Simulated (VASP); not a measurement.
# Li2SbMo3 (P4/mmm) in VASP: notebook, part 2 of 3

VASP 6.6.1.

**3. Relaxation of cell and atoms, PBE**

This run uses another cell than the first one, of 23.59 Å³/atom.

INCAR reads:

```
PREC = Accurate
ENCUT = 600
EDIFF = 1E-6
ISMEAR = 0
SIGMA = 0.1
LREAL = False
LASPH = True
NELM = 60
ALGO = Fast
ISIF = 3
LWAVE = False
LCHARG = False
GGA = PE
IBRION = 2
NSW = 90
EDIFFG = -0.04
```

KPOINTS reads:

```
regular mesh
0
Gamma
  6 6 2
```

POSCAR reads:

```
Li2SbMo3
1.0
    3.6305152738      0.0000000000      0.0000000000
    0.0000000000      3.6305152738      0.0000000000
    0.0000000000      0.0000000000     10.7372619641
Li Sb Mo
2 1 3
Direct
    0.5000000000      0.5000000000      0.2665509630
    0.5000000000      0.5000000000      0.7334490370
    0.5000000000      0.5000000000      0.0000000000
    0.0000000000      0.5000000000      0.5000000000
    0.5000000000      0.0000000000      0.5000000000
    0.0000000000      0.0000000000      0.0000000000
```

Potentials or basis: VASP PAW PBE potentials, release 64 (Li_sv, Sb, Mo_sv).

Command:

```sh
cat potpaw_PBE.64/Li_sv/POTCAR potpaw_PBE.64/Sb/POTCAR potpaw_PBE.64/Mo_sv/POTCAR > POTCAR
mpirun -np 1 vasp_std > vasp.out
```

OUTCAR:

```text
PREC = Accurate
   ENCUT = 600
   EDIFF = 1E-6
   ISMEAR = 0
   LREAL = False
   LASPH = True
   NELM = 60
   ISIF = 3
   GGA = PE
   IBRION = 2
   NSW = 90
   EDIFFG = -0.04

 ion  position               nearest neighbor table
   1  0.500  0.500  0.267-   3 2.86
   2  0.500  0.500  0.733-   3 2.86
   3  0.500  0.500  0.000-   6 2.57   6 2.57   6 2.57   6 2.57   1 2.86   2 2.86
   4  0.000  0.500  0.500-   5 2.57   5 2.57   5 2.57   5 2.57
   5  0.500  0.000  0.500-   4 2.57   4 2.57   4 2.57   4 2.57
   6  0.000  0.000  0.000-   3 2.57   3 2.57   3 2.57   3 2.57

  LATTYP: Found a simple tetragonal cell.
 ALAT       =     3.6305152738
 C/A-ratio  =     2.9575035923

  Lattice vectors:

 A1 = (   3.6305152738,   0.0000000000,   0.0000000000)
 A2 = (   0.0000000000,   3.6305152738,   0.0000000000)
 A3 = (   0.0000000000,   0.0000000000,  10.7372619641)

Analysis of symmetry for initial positions (statically):
=====================================================================
 Subroutine PRICEL returns:
 Original cell was already a primitive cell.

 Routine SETGRP: Setting up the symmetry group for a
 simple tetragonal supercell.

[... 159 lines left out ...]
 NGX is ok and might be reduce to    30

--------------------------------------- Ionic step        1  -------------------------------------------

 number of electron      52.9999981 magnetization

 Free energy of the ion-electron system (eV)
  ---------------------------------------------------
  ext. energy  EPLUGINS =         0.00000000
  ---------------------------------------------------
  free energy    TOTEN  =       -34.89368982 eV

  energy without entropy =      -34.85059376  energy(sigma->0) =      -34.87214179

------------------------ aborting loop EDIFF was not reached (unconverged)  ----------------------------

  FORCE on cell =-STRESS in cart. coord.  units (eV):
  Direction    XX          YY          ZZ          XY          YZ          ZX
  --------------------------------------------------------------------------------------
  -------------------------------------------------------------------------------------
  Total       -0.8040718     -0.8040718     -0.4264435      0.0000000      0.0000000      0.0000000
  in kB       -9.1028064     -9.1028064     -4.8277194      0.0000000      0.0000000      0.0000000
  external PRESSURE =      -7.6777774 kB  Pullay stress =       0.0000000 kB
[... 187 lines left out ...]
--------------------------------------- Ionic step        6  -------------------------------------------

 number of electron      52.9999986 magnetization

 Free energy of the ion-electron system (eV)
  ---------------------------------------------------
  ext. energy  EPLUGINS =         0.00000000
  ---------------------------------------------------
  free energy    TOTEN  =       -34.89968184 eV

  energy without entropy =      -34.85603821  energy(sigma->0) =      -34.87786003

 E-fermi :   5.1907     XC(G=0):  -9.3743

 val. band max:        5.1690012845   @ k =   0.1667   0.0000   0.0000
 cond. band min:       5.1915109788   @ k =   0.5000   0.0000   0.0000
 fundamental gap:      0.0225096943
 Fermi energy:         5.1907187363

 k-point     1 :       0.0000    0.0000    0.0000
  band No.  band energies     occupation
      1     -55.7116      2.00000
      2     -55.6084      2.00000
      3     -55.2621      2.00000
      4     -41.1955      2.00000
      5     -41.1955      2.00000
      6     -30.2869      2.00000
[... 702 lines left out ...]
  FREE ENERGIE OF THE ION-ELECTRON SYSTEM (eV)
  ---------------------------------------------------
  free  energy   TOTEN  =       -34.8996818421 eV

  energy  without entropy=      -34.8560382144  energy(sigma->0) =      -34.87786003

 reached required accuracy - stopping structural energy minimisation
```

OSZICAR:

```text
N       E                     dE             d eps       ncg     rms          rms(c)
DAV:   1     0.618490110751E+03    0.61849E+03   -0.30053E+04  1320   0.182E+03
DAV:   2     0.378575036970E+00   -0.61811E+03   -0.60900E+03  1396   0.509E+02
DAV:   3    -0.337045155515E+02   -0.34083E+02   -0.33556E+02  2017   0.963E+01
DAV:   4    -0.365413419516E+02   -0.28368E+01   -0.27968E+01  2065   0.222E+01
[... 141 lines left out ...]
RMM:  15    -0.348996769756E+02   -0.16233E-05   -0.22078E-05   988   0.189E-02    0.831E-04
RMM:  16    -0.348996787757E+02   -0.18000E-05   -0.19480E-05   828   0.167E-02    0.127E-03
RMM:  17    -0.348996800403E+02   -0.12646E-05   -0.14037E-05   806   0.152E-02    0.153E-03
RMM:  18    -0.348996810860E+02   -0.10458E-05   -0.11519E-05   678   0.139E-02    0.172E-03
RMM:  19    -0.348996818421E+02   -0.75605E-06   -0.83158E-06   670   0.130E-02
   6 F= -.34899682E+02 E0= -.34877860E+02  d E =-.234854E-02
```

It took 25 min on 1 thread of AMD EPYC 9755, shared host; peak memory 0.34 GiB.

What came out:

```
Free energy                           : -34.8997 eV
Relaxed volume                        : 23.19 Å³/atom
Relaxed cell                          : a = 3.620 Å, b = 3.620 Å, c = 10.619 Å, α = 90.00°, β = 90.00°, γ = 90.00°
Space group after relaxing (to 0.1 Å) : P4/mmm (No. 123)
Energy gained by relaxing             : 1.0 meV/atom
Ionic steps                           : 6
Pressure after relaxing               : 0.1 GPa
Largest force after relaxing          : 0.030 eV/Å
Band gap on the k mesh                : zero (an odd number of electrons rules out a gap without spin polarisation)
```

Forces on the atoms (eV/Å):
```
Li   0.000  0.000  0.030
Li   0.000  0.000 -0.030
Sb   0.000  0.000  0.000
Mo   0.000  0.000  0.000
Mo   0.000  0.000  0.000
Mo   0.000  0.000  0.000
```

Step by step:
```tsv
step	energy change (eV)	largest force (eV/Å)	pressure (GPa)	volume (Å³)
1	0.0000	0.0810	-0.77	141.52
2	-0.0010	0.0565	0.68	139.22
3	-0.0036	0.0672	-0.01	140.25
4	-0.0036	0.0677	-0.03	140.29
5	-0.0049	0.0569	0.01	139.93
6	-0.0060	0.0303	0.09	139.16
```

Final structure:
```yaml
crystal:
  lattice:
    - [3.61998, 0.00000, 0.00000]
    - [0.00000, 3.61998, 0.00000]
    - [0.00000, 0.00000, 10.61945]
  atoms:
    - { symbol: Li, position: [0.50000, 0.50000, 0.26775] }
    - { symbol: Li, position: [0.50000, 0.50000, 0.73225] }
    - { symbol: Sb, position: [0.50000, 0.50000, 0.00000] }
    - { symbol: Mo, position: [0.00000, 0.50000, 0.50000] }
    - { symbol: Mo, position: [0.50000, 0.00000, 0.50000] }
    - { symbol: Mo, position: [0.00000, 0.00000, 0.00000] }
```

Levels at points of the mesh, in eV from the Fermi level:
| k point | band 24 | band 25 | band 26 | band 27 | band 28 | band 29 | band 30 | band 31 |
| --- | --- | --- | --- | --- | --- | --- | --- | --- |
| (0.00, 0.00, 0.00) | -0.86 | -0.78 | -0.66 | -0.05 | -0.05 | 0.52 | 0.52 | 1.69 |
| (0.50, 0.00, 0.00) | -0.43 | -0.23 | -0.21 | 0.00 | 0.07 | 0.16 | 0.35 | 0.38 |
| (0.50, 0.50, 0.00) | -1.17 | -0.08 | -0.08 | 0.17 | 0.57 | 1.20 | 1.20 | 1.50 |
| (0.00, 0.00, 0.50) | -1.43 | -0.78 | -0.05 | -0.05 | -0.05 | 0.52 | 0.52 | 1.69 |
| (0.50, 0.00, 0.50) | -0.40 | -0.29 | -0.23 | -0.21 | 0.07 | 0.16 | 0.31 | 0.35 |
| (0.50, 0.50, 0.50) | -1.17 | -0.03 | -0.03 | 0.20 | 0.57 | 1.20 | 1.20 | 1.50 |

Caveat: the cutoff is under 1.25 times the usual one of these potentials, so pressure, stress and relaxed cells hold a basis-set (Pulay) error; spin-orbit coupling is left out, which moves the levels of the heavy elements.

**4. Relaxation of cell and atoms, PBE**

This run uses another cell than the first one, of 17.41 Å³/atom.

INCAR reads:

```
SYSTEM = Li2SbMo3
  PREC = Accurate
  ENCUT = 600
  EDIFF = 1E-6
  ISMEAR = 0
  SIGMA = 0.1
  LREAL = .False.
  LASPH = .True.
  NELM = 80
  ALGO = Normal
  ISIF = 3
  LWAVE = .False.
  LCHARG = .False.
  GGA = PE
  IBRION = 2
  NSW = 90
  EDIFFG = -0.04
```

KPOINTS reads:

```
Automatic mesh
0
Gamma
  4 4 4
  0 0 0
```

POSCAR reads:

```
Li2SbMo3
1.0
    4.2777428200      0.0000000000      0.0000000000
    0.0000000000      4.2777428200      0.0000000000
    0.0000000000      0.0000000000      5.7082292100
Li Sb Mo
2 1 3
Direct
    0.5000000000      0.5000000000      0.3274108900
    0.5000000000      0.5000000000      0.6725891100
    0.5000000000      0.5000000000      0.0000000000
    0.0000000000      0.5000000000      0.5000000000
    0.5000000000      0.0000000000      0.5000000000
    0.0000000000      0.0000000000      0.0000000000
```

Potentials or basis: VASP PAW PBE potentials, release 64 (Li_sv, Sb, Mo_sv).

Command:

```sh
cat potpaw_PBE.64/Li_sv/POTCAR potpaw_PBE.64/Sb/POTCAR potpaw_PBE.64/Mo_sv/POTCAR > POTCAR
mpirun -np 1 vasp_std > vasp.out
```

OUTCAR:

```text
SYSTEM = Li2SbMo3
   PREC = Accurate
   ENCUT = 600
   EDIFF = 1E-6
   ISMEAR = 0
   LREAL = .False.
   LASPH = .True.
   NELM = 80
   ISIF = 3
   GGA = PE
   IBRION = 2
   NSW = 90
   EDIFFG = -0.04

 ion  position               nearest neighbor table
   1  0.500  0.500  0.327-   3 1.87   2 1.97   4 2.35   5 2.35   5 2.35   4 2.35
   2  0.500  0.500  0.673-   3 1.87   1 1.97   4 2.35   5 2.35   5 2.35   4 2.35
   3  0.500  0.500  0.000-   1 1.87   2 1.87   6 3.02   6 3.02   6 3.02   6 3.02   5 3.57   5 3.57
                             5 3.57   5 3.57   4 3.57   4 3.57   4 3.57   4 3.57
   4  0.000  0.500  0.500-   1 2.35   2 2.35   1 2.35   2 2.35   5 3.02   5 3.02   5 3.02   5 3.02
                             3 3.57   3 3.57   3 3.57   3 3.57
   5  0.500  0.000  0.500-   1 2.35   2 2.35   1 2.35   2 2.35   4 3.02   4 3.02   4 3.02   4 3.02
                             3 3.57   3 3.57   3 3.57   3 3.57
   6  0.000  0.000  0.000-   3 3.02   3 3.02   3 3.02   3 3.02

  LATTYP: Found a simple tetragonal cell.
 ALAT       =     4.2777428200
[... 925 lines left out ...]

 number of electron      52.9999946 magnetization

------------------------ aborting loop because EDIFF is reached ----------------------------------------
[... 75 lines left out ...]
--------------------------------------- Ionic step       19  -------------------------------------------

 number of electron      52.9999948 magnetization

 Free energy of the ion-electron system (eV)
  ---------------------------------------------------
  ext. energy  EPLUGINS =         0.00000000
  ---------------------------------------------------
  free energy    TOTEN  =       -33.63478660 eV

  energy without entropy =      -33.56167320  energy(sigma->0) =      -33.59822990

 E-fermi :   6.0099     XC(G=0):  -9.8758

 val. band max:        5.9832016336   @ k =   0.2500   0.0000   0.0000
 cond. band min:       6.0114778803   @ k =   0.5000   0.0000   0.2500
 fundamental gap:      0.0282762468
 Fermi energy:         6.0099013804

 k-point     1 :       0.0000    0.0000    0.0000
  band No.  band energies     occupation
      1     -54.7865      2.00000
      2     -54.7344      2.00000
      3     -54.3226      2.00000
      4     -40.5387      2.00000
      5     -40.5263      2.00000
      6     -29.2695      2.00000
[... 634 lines left out ...]
  FREE ENERGIE OF THE ION-ELECTRON SYSTEM (eV)
  ---------------------------------------------------
  free  energy   TOTEN  =       -33.6347865998 eV

  energy  without entropy=      -33.5616732016  energy(sigma->0) =      -33.59822990

 reached required accuracy - stopping structural energy minimisation
```

CONTCAR:

```text
Li2SbMo3
   1.00000000000000
     3.6499074999204146    0.0000000000000000    0.0000000000000000
     0.0000000000000000    3.6499074999204146    0.0000000000000000
     0.0000000000000000    0.0000000000000000    9.4855259965207850
  Li              Sb              Mo
     2     1     3
Direct
     0.5000000000000000    0.5000000000000000    0.2672698509935498
     0.5000000000000000    0.5000000000000000    0.7327301490064499
     0.5000000000000000    0.5000000000000000    0.0000000000000000
     0.0000000000000000    0.5000000000000000    0.5000000000000000
     0.5000000000000000    0.0000000000000000    0.5000000000000000
     0.0000000000000000    0.0000000000000000    0.0000000000000000

  0.00000000E+00  0.00000000E+00  0.00000000E+00
  0.00000000E+00  0.00000000E+00  0.00000000E+00
  0.00000000E+00  0.00000000E+00  0.00000000E+00
  0.00000000E+00  0.00000000E+00  0.00000000E+00
  0.00000000E+00  0.00000000E+00  0.00000000E+00
  0.00000000E+00  0.00000000E+00  0.00000000E+00
```

Wall time 27 min (1 thread of AMD EPYC 9755, shared host); peak memory 0.25 GiB.

What came out:

```
Free energy                           : -33.6348 eV
Relaxed volume                        : 21.06 Å³/atom
Relaxed cell                          : a = 3.650 Å, b = 3.650 Å, c = 9.486 Å, α = 90.00°, β = 90.00°, γ = 90.00°
Space group after relaxing (to 0.1 Å) : P4/mmm (No. 123)
Pressure after relaxing               : 0.1 GPa
Largest force after relaxing          : 0.010 eV/Å
Band gap on the k mesh                : zero (an odd number of electrons rules out a gap without spin polarisation)
```

Forces in eV/Å, atoms in the order of the input:
```
Li   0.000  0.000 -0.010
Li   0.000  0.000  0.010
Sb   0.000  0.000  0.000
Mo   0.000  0.000  0.000
Mo   0.000  0.000  0.000
Mo   0.000  0.000  0.000
```

Final structure:
```
Li Sb Mo
1.0
     3.64991    0.00000    0.00000
     0.00000    3.64991    0.00000
     0.00000    0.00000    9.48553
Li Sb Mo
2 1 3
Direct
  0.50000 0.50000 0.26727
  0.50000 0.50000 0.73273
  0.50000 0.50000 0.00000
  0.00000 0.50000 0.50000
  0.50000 0.00000 0.50000
  0.00000 0.00000 0.00000
```

Levels at points of the mesh, in eV from the Fermi level:
```csv
k point,band 24,band 25,band 26,band 27,band 28,band 29
"(0.00, 0.00, 0.00)",-0.75,-0.47,-0.09,-0.09,-0.09,0.35
"(0.50, 0.00, 0.00)",-0.32,-0.15,-0.11,0.03,0.06,0.13
"(0.50, 0.50, 0.00)",-1.30,-0.20,-0.20,0.08,0.59,1.30
"(0.00, 0.00, 0.50)",-1.45,-0.75,-0.11,-0.11,0.36,0.36
"(0.50, 0.00, 0.50)",-0.25,-0.15,-0.15,-0.11,0.04,0.06
"(0.50, 0.50, 0.50)",-1.31,-0.05,-0.05,0.18,0.59,1.30
```

Caveat: the k points lie up to 0.43 Å⁻¹ apart in the final cell, too coarse for converged energies and pressures of a metal; the cutoff is under 1.25 times the usual one of these potentials, so pressure, stress and relaxed cells hold a basis-set (Pulay) error; the volume moved by over 15 % at a fixed basis, so the end points are rough; spin-orbit coupling is left out, which moves the levels of the heavy elements.

(Continued in part 3 of 3.)

The gap in the log of VASP goes by the Fermi energy; the results here count the filled bands.